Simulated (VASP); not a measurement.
# Ni (P6/mmm) in VASP: further runs

Runs on Ni. Level: revPBE. Tasks: single point.

Program: VASP 6.6.1. These are calculated values, not measurements. Logs are shortened: lines on timing, memory, paths and dates and some standing lists are left out, and cuts for length are marked.

### 1 The cell of the first run

The structure is hexagonal, space group P6/mmm (No. 191). The conventional cell has a = 4.173 Å, b = 4.173 Å, c = 2.530 Å, α = 90.00°, β = 90.00°, γ = 120.00°. Ni (site symmetry 6/mmm) has 14 Ni at 2.53 to 2.72 Å within 3.3 Å. Ni (site symmetry -6m2) has 11 Ni at 2.41 to 2.72 Å within 3.2 Å.

This isn't the form of Ni at room conditions, which is fcc.

### 2 Single point, revPBE, collinear spin, ferromagnetic start (12.72 Å³/atom)

Input file INCAR:

```
ALGO = Normal
EDIFF = 1E-6
ENCUT = 520
GGA = RE
ISIF = 2
ISMEAR = -1
ISPIN = 2
LASPH = True
LCHARG = False
LMAXMIX = 4
LORBIT = 11
LREAL = False
LWAVE = False
MAGMOM = 0.668 0.71 0.71
NBANDS = 26
NELM = 150
PREC = Accurate
SIGMA = 0.05
```

Input file KPOINTS:

```
k-points
0
Gamma
  10 10 14
```

Input file POSCAR:

```
Ni
1.0
    4.1734483092      0.0000000000      0.0000000000
   -2.0867241546      3.6143122572      0.0000000000
    0.0000000000      0.0000000000      2.5301551323
Ni
3
Direct
    0.0000000000      0.0000000000      0.0000000000
    0.3333333333      0.6666666667      0.5000000000
    0.6666666667      0.3333333333      0.5000000000
```

Potentials or basis: VASP PAW PBE potentials, release 64 (Ni).

Started as:

```
> cat potpaw_PBE.64/Ni/POTCAR > POTCAR
> mpirun -np 1 vasp_std > vasp.out
```

OUTCAR:

```text
EDIFF = 1E-6
   ENCUT = 520
   GGA = RE
   ISIF = 2
   ISMEAR = -1
   ISPIN = 2
   LASPH = True
   LORBIT = 11
   LREAL = False
   NELM = 150
   PREC = Accurate

 ion  position               nearest neighbor table
   1  0.000  0.000  0.000-   2 2.72   3 2.72   2 2.72   3 2.72   3 2.72   3 2.72   2 2.72   2 2.72
                             3 2.72   3 2.72   2 2.72   2 2.72
   2  0.333  0.667  0.500-   3 2.41   3 2.41   3 2.41   1 2.72   1 2.72   1 2.72   1 2.72   1 2.72
                             1 2.72
   3  0.667  0.333  0.500-   2 2.41   2 2.41   2 2.41   1 2.72   1 2.72   1 2.72   1 2.72   1 2.72
                             1 2.72

  LATTYP: Found a hexagonal cell.
 ALAT       =     4.1734483092
 C/A-ratio  =     0.6062505019

  Lattice vectors:

 A1 = (   4.1734483092,   0.0000000000,   0.0000000000)
 A2 = (  -2.0867241546,   3.6143122572,   0.0000000000)
 A3 = (   0.0000000000,   0.0000000000,   2.5301551323)

Analysis of symmetry for initial positions (statically):
=====================================================================
 Subroutine PRICEL returns:
 Original cell was already a primitive cell.

 Routine SETGRP: Setting up the symmetry group for a
 hexagonal supercell.

 Subroutine GETGRP returns: Found 24 space group operations
 (whereof 24 operations were pure point group operations)
 out of a pool of 24 trial point group operations.

The static configuration has the point symmetry D_6h.

Analysis of symmetry for dynamics (positions and initial velocities):
=====================================================================
 Subroutine PRICEL returns:
 Original cell was already a primitive cell.

 Routine SETGRP: Setting up the symmetry group for a
 hexagonal supercell.

 Subroutine GETGRP returns: Found 24 space group operations
 (whereof 24 operations were pure point group operations)
 out of a pool of 24 trial point group operations.

The dynamic configuration has the point symmetry D_6h.

Analysis of structural, dynamic, and magnetic symmetry:
=====================================================================
 Subroutine PRICEL returns:
 Original cell was already a primitive cell.

 Routine SETGRP: Setting up the symmetry group for a
 hexagonal supercell.

 Subroutine GETGRP returns: Found 24 space group operations
 (whereof 24 operations were pure point group operations)
 out of a pool of 24 trial point group operations.

The overall configuration has the point symmetry D_6h.

 Subroutine INISYM returns: Found 24 space group operations
 (whereof 24 operations are pure point group operations),
 and found     1 'primitive' translations

----------------------------------------------------------------------------------------

                                     Primitive cell

  volume of cell :      38.1652

  direct lattice vectors                    reciprocal lattice vectors
     4.173448309  0.000000000  0.000000000     0.239610012  0.138338905  0.000000000
    -2.086724155  3.614312257  0.000000000     0.000000000  0.276677810  0.000000000
     0.000000000  0.000000000  2.530155132     0.000000000  0.000000000  0.395232682

  length of vectors
     4.173448309  4.173448309  2.530155132     0.276677810  0.276677810  0.395232682

  position of ions in fractional coordinates (direct lattice)
     0.000000000  0.000000000  0.000000000
     0.333333333  0.666666667  0.500000000
     0.666666667  0.333333333  0.500000000

  ion indices of the primitive-cell ions
   primitive index   ion index
                 1           1
                 2           2
                 3           3

----------------------------------------------------------------------------------------

 KPOINTS: k-points

Automatic generation of k-mesh.
 Grid dimensions read from file:
 generate k-points for:   10   10   14

 Generating k-lattice:

  Cartesian coordinates                     Fractional coordinates (reciprocal lattice)
     0.023961001  0.013833891  0.000000000     0.100000000  0.000000000  0.000000000
     0.000000000  0.027667781  0.000000000     0.000000000  0.100000000  0.000000000
     0.000000000  0.000000000  0.028230906     0.000000000  0.000000000  0.071428571

  Length of vectors
     0.027667781  0.027667781  0.028230906

  Shift w.r.t. Gamma in fractional coordinates (k-lattice)
     0.000000000  0.000000000  0.000000000

 Subroutine IBZKPT returns following result:
 ===========================================

 Found    112 irreducible k-points:

 Following reciprocal coordinates:
            Coordinates               Weight
  0.000000  0.000000  0.000000      1.000000
  0.100000 -0.000000  0.000000      6.000000
  0.200000 -0.000000  0.000000      6.000000
  0.300000 -0.000000  0.000000      6.000000
  0.400000 -0.000000  0.000000      6.000000
  0.500000 -0.000000  0.000000      3.000000
[... 16 lines left out ...]
  0.300000  0.100000  0.071429     24.000000
  0.400000  0.100000  0.071429     24.000000
 [... further k-points ...]
   k-points           NKPTS =    112   k-points in BZ     NKDIM =    112   number of bands    NBANDS=     26
   number of dos      NEDOS =    301   number of ions     NIONS =      3
   total plane-waves  NPLWV =  20480
   dimension x,y,z NGX =    32 NGY =   32 NGZ =   20
   dimension x,y,z NGXF=    64 NGYF=   64 NGZF=   40
   ions per type =               3
   NGX,Y,Z   is equivalent  to a cutoff of  12.75, 12.75, 13.14 a.u.
   NGXF,Y,Z  is equivalent  to a cutoff of  25.49, 25.49, 26.28 a.u.
 SYSTEM =  unknown system
   PREC   = accura    normal or accurate (medium, high low for compatibility)
   ISTART =      0    job   : 0-new  1-cont  2-samecut
   ICHARG =      2    charge: 1-file 2-atom 10-const
   ISPIN  =      2    spin polarized calculation?
   LNONCOLLINEAR =      F non collinear calculations
   LSORBIT =      F    spin-orbit coupling
   LASPH  =      T    aspherical Exc in radial PAW
   ENCUT  =  520.0 eV  38.22 Ry    6.18 a.u.   7.76  7.76  4.70*2*pi/ulx,y,z
   NELM   =    150;   NELMIN=  2; NELMDL= -5     # of ELM steps
   EDIFF  = 0.1E-05   stopping-criterion for ELM
   LREAL  =      F    real-space projection
   EDIFFG = 0.1E-04   stopping-criterion for IOM
   NSW    =      0    number of steps for IOM
   IBRION =     -1    ionic relax: 0-MD 1-quasi-New 2-CG
   NFREE  =      0    steps in history (QN), initial steepest desc. (CG)
   ISIF   =      2    stress and relaxation
   ISYM   =      2    0-nonsym 1-usesym 2-fastsym
   POTIM  = 0.5000    time-step for ionic-motion
   TEBEG  =    0.0;   TEEND  =   0.0 temperature during run
   PSTRESS=    0.0 pullay stress
   NELECT =      30.0000    total number of electrons
   NUPDOWN=      -1.0000    fix difference up-down
   EMIN   =  10.00;   EMAX   =-10.00  energy-range for DOS
   EFERMI =   0.00;   METHOD = LEGACY
   ISMEAR =    -1;   SIGMA  =   0.05  broadening in eV -4-tet -1-fermi 0-gaus
   EFERMI_NEDOS =   21; number of points for ismear=-14 and -15
   IALGO  =     38    algorithm
   IMIX   =      4    mixing-type and parameters
     AMIX     =   0.40;   BMIX     =  1.00
     AMIX_MAG =   1.60;   BMIX_MAG =  1.00
  volume/ion in A,a.u.               =      12.72        85.85
  Fermi-wavevector in a.u.,A,eV,Ry     =   1.510866  2.855123 31.058240  2.282716
  Thomas-Fermi vector in A             =   2.620999
   LORBIT       =     11    0 simple, 1 ext, 2 COOP (PROOUT), +10 PAW based schemes
   GGA     = RE    functional components
   LHFCALC =     F    Hartree Fock is set to
   AEXX    =    0.0000 exact exchange contribution
   IVDW    =     0    specifies the selected vdW correction
   LEPSILON=     F    determine dielectric tensor
   LRPA    =     F    only Hartree local field effects (RPA)
 spin polarized calculation
  energy-cutoff  :      520.00
  volume of cell :       38.17
 maximum number of plane-waves:      1054
 NGX is ok and might be reduce to    32

 number of electron      30.0000002 magnetization       1.9961303

 Free energy of the ion-electron system (eV)
  ---------------------------------------------------
  ext. energy  EPLUGINS =         0.00000000
  ---------------------------------------------------
  free energy    TOTEN  =       -14.64022792 eV

  energy without entropy =      -14.57782993  energy(sigma->0) =      -14.60902892

 E-fermi :   7.4620     XC(G=0): -12.2544

 val. band max:        7.4602097270   @ k =   0.3000   0.1000   0.3571
 cond. band min:       7.4638121409   @ k =   0.4000   0.1000   0.3571
 fundamental gap:      0.0036024139
 Fermi energy:         7.4620448050

 spin component 1

 k-point     1 :       0.0000    0.0000    0.0000
  band No.  band energies     occupation
      1      -0.5011      1.00000
      2       3.9064      1.00000
      3       4.7994      1.00000
      4       4.7994      1.00000
      5       4.7998      1.00000
      6       4.7998      1.00000
[... 18 lines left out ...]
     25      31.9403      0.00000
     26      32.7311      0.00000
[... 644 lines left out ...]
      4       4.6525      1.00000
      5       4.6897      1.00000
      6       4.8235      1.00000
[... 18 lines left out ...]
     25      24.7970      0.00000
     26      25.4186      0.00000

 [... further k-points ...]

 spin component 2

 k-point     1 :       0.0000    0.0000    0.0000
  band No.  band energies     occupation
      1      -0.5648      1.00000
      2       4.5050      1.00000
      3       5.3258      1.00000
      4       5.3258      1.00000
      5       5.3754      1.00000
      6       5.3754      1.00000
[... 18 lines left out ...]
     25      31.7400      0.00000
     26      32.5547      0.00000
[... 644 lines left out ...]
      4       5.3695      1.00000
      5       5.3827      1.00000
      6       5.5490      1.00000
[... 18 lines left out ...]
     25      24.8080      0.00000
     26      25.4599      0.00000

 [... further k-points ...]

------------------------ aborting loop because EDIFF is reached ----------------------------------------

  FORCE on cell =-STRESS in cart. coord.  units (eV):
  Direction    XX          YY          ZZ          XY          YZ          ZX
  --------------------------------------------------------------------------------------
  -------------------------------------------------------------------------------------
  Total       -3.5607770     -3.5607770     -3.3687003      0.0000000      0.0000000     -0.0000000
  in kB     -149.4815160   -149.4815160   -141.4181309      0.0000000      0.0000000     -0.0000000
  external PRESSURE =    -146.7937210 kB  Pullay stress =       0.0000000 kB

 VOLUME and BASIS-vectors are now :
 -----------------------------------------------------------------------------
  energy-cutoff  :      520.00
  volume of cell :       38.17
      direct lattice vectors                 reciprocal lattice vectors
     4.173448309  0.000000000  0.000000000     0.239610012  0.138338905  0.000000000
    -2.086724155  3.614312257  0.000000000     0.000000000  0.276677810  0.000000000
     0.000000000  0.000000000  2.530155132     0.000000000  0.000000000  0.395232682

 POSITION                                       TOTAL-FORCE (eV/Angst)
 -----------------------------------------------------------------------------------
      0.00000      0.00000      0.00000        -0.000000      0.000000      0.000000
     -0.00000      2.40954      1.26508         0.000000      0.000000      0.000000
      2.08672      1.20477      1.26508        -0.000000     -0.000000     -0.000000
 -----------------------------------------------------------------------------------
    total drift:                               -0.000000      0.000000     -0.000000

  FREE ENERGIE OF THE ION-ELECTRON SYSTEM (eV)
  ---------------------------------------------------
  free  energy   TOTEN  =       -14.6402279215 eV

  energy  without entropy=      -14.5778299254  energy(sigma->0) =      -14.60902892

 total charge

# of ion       s       p       d       tot
------------------------------------------
    1        0.420   0.360   8.257   9.037
    2        0.451   0.382   8.278   9.111
    3        0.451   0.382   8.278   9.111
--------------------------------------------------
tot          1.322   1.123  24.813  27.258

 magnetization (x)

# of ion       s       p       d       tot
------------------------------------------
    1       -0.003  -0.024   0.695   0.668
    2       -0.007  -0.023   0.733   0.703
    3       -0.007  -0.023   0.733   0.703
--------------------------------------------------
tot         -0.017  -0.070   2.160   2.073
```

Run time: 3.2 min. Hardware: 1 thread of Intel Xeon 8259CL, shared host; peak memory 0.27 GiB.

Results:

```
Free energy                                           : -14.6402 eV
Pressure                                              : -14.7 GPa
Band gap on the k mesh                                : zero (filled and empty bands overlap)
Net moment                                            : 2.00 μB per cell
Site moments                                          : Ni +0.67, +0.70 (each value once) μB
Valence electrons inside the program's atomic spheres : Ni 9.04, 9.11 (each value once)
```

Caveat: the cell stands under tension; the PAW data sets were made with another functional, which shifts forces and pressure a little.

(Continued in part 2 of 2.)
